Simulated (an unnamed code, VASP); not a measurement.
Two plane-wave programs on Sn2Bi3O3

Contents of INCAR:

```
ALGO = Normal
EDIFF = 1E-6
EDIFFG = -0.08
ENCUT = 600
GGA = PE
IBRION = 2
ISIF = 3
ISMEAR = 0
LASPH = True
LCHARG = False
LREAL = False
LWAVE = False
NELM = 80
NSW = 36
PREC = Accurate
SIGMA = 0.2
```

The input KPOINTS:

```
k-points
0
Gamma
  4 4 2
```

POSCAR

```
Sn2Bi3O3
1.0
    4.3844231600      0.0000000000      0.0000000000
    0.0000000000      4.4264696900      0.0000000000
    0.0000000000      0.0000000000      8.9637940500
Sn Bi O
2 3 3
Direct
    0.0000000000      0.0000000000      0.2542705000
    0.0000000000      0.0000000000      0.7457295000
    0.5000000000      0.5000000000      0.2413245500
    0.5000000000      0.5000000000      0.7586754500
    0.5000000000      0.0000000000      0.5000000000
    0.5000000000      0.0000000000      0.0000000000
    0.0000000000      0.5000000000      0.5000000000
    0.0000000000      0.5000000000      0.0000000000
```

Input for the unnamed code:

```yaml
crystal:
  lattice:
    - [4.38442316, 0.0, 0.0]
    - [0.0, 4.42646969, 0.0]
    - [0.0, 0.0, 8.96379405]
  atoms:
    - { symbol: Sn, position: [0.0, 0.0, 0.2542705] }
    - { symbol: Sn, position: [0.0, 0.0, 0.7457295] }
    - { symbol: Bi, position: [0.5, 0.5, 0.24132455] }
    - { symbol: Bi, position: [0.5, 0.5, 0.75867545] }
    - { symbol: Bi, position: [0.5, 0.0, 0.5] }
    - { symbol: O, position: [0.5, 0.0, 0.0] }
    - { symbol: O, position: [0.0, 0.5, 0.5] }
    - { symbol: O, position: [0.0, 0.5, 0.0] }
basis:
  ecutwfc: 420
kpoints:
  mp_grid: { grid: [4, 4, 2] }
hamiltonian:
  xc: pbe
scf:
  occupations: { method: gaussian, width: 0.2 }
  lower_state_search: "off"
output:
  forces: true
  stress: true
  eigenvalues: true
relax:
  adjacent_minimum: "off"
  f_tol: 0.08
  max_steps: 16
  cell: { stress_tol: 0.8 }
```

Change from the starting cell: species swapped into the Zr2Zn3Ga3 type (Pmmm, No. 47).

Alike in both runs: task relaxation of cell and atoms; functional PBE; k mesh 4 × 4 × 2; occupations gaussian, width 0.2 eV; no spin polarisation.

|  | VASP | unnamed code |
| --- | --- | --- |
| version | VASP 6.6.1 | unnamed code |
| potentials or method | VASP PAW PBE potentials, release 64 (Sn_d, Bi_d, O) | scalar-relativistic, plane waves, PAW |
| plane-wave cutoff (eV) | 600 | 420 |
| valence electrons in the cell | 91 | 91 |

|  | VASP | unnamed code | unnamed code less VASP |
| --- | --- | --- | --- |
| gap on the k mesh at the Fermi level, each at its own relaxed structure (eV) | none | none | - |
| relaxed volume (Å³/atom) | 20.14 | 20.14 | +0.006 |
| relaxed length of the cell vector where the two differ most in proportion (Å) | 7.487 | 7.792 | +0.3046 |

A gap of «none» marks a metal or a gap that the smearing closes.

Spin-orbit coupling is off throughout.

Time and hardware:

|  | unnamed code | VASP |
| --- | --- | --- |
| wall time | 33 s | not given |
| run on | 1 thread | 1 core |
| processor | AMD EPYC 9R45 (Zen 5) | Intel Xeon 6975P-C (Granite Rapids) |
| launch command | `dft run input.yaml --threads 1 --pin off --max-ram 2560MiB --backend cpu --events-out ev --progress --plain --runs-dir out` | `mpirun -np 1 vasp_std > vasp.out` |

Each run was timed once on a shared host, so it is rough. The unnamed code's time covers its whole relaxation, of 7 steps. The unnamed code was a development build.
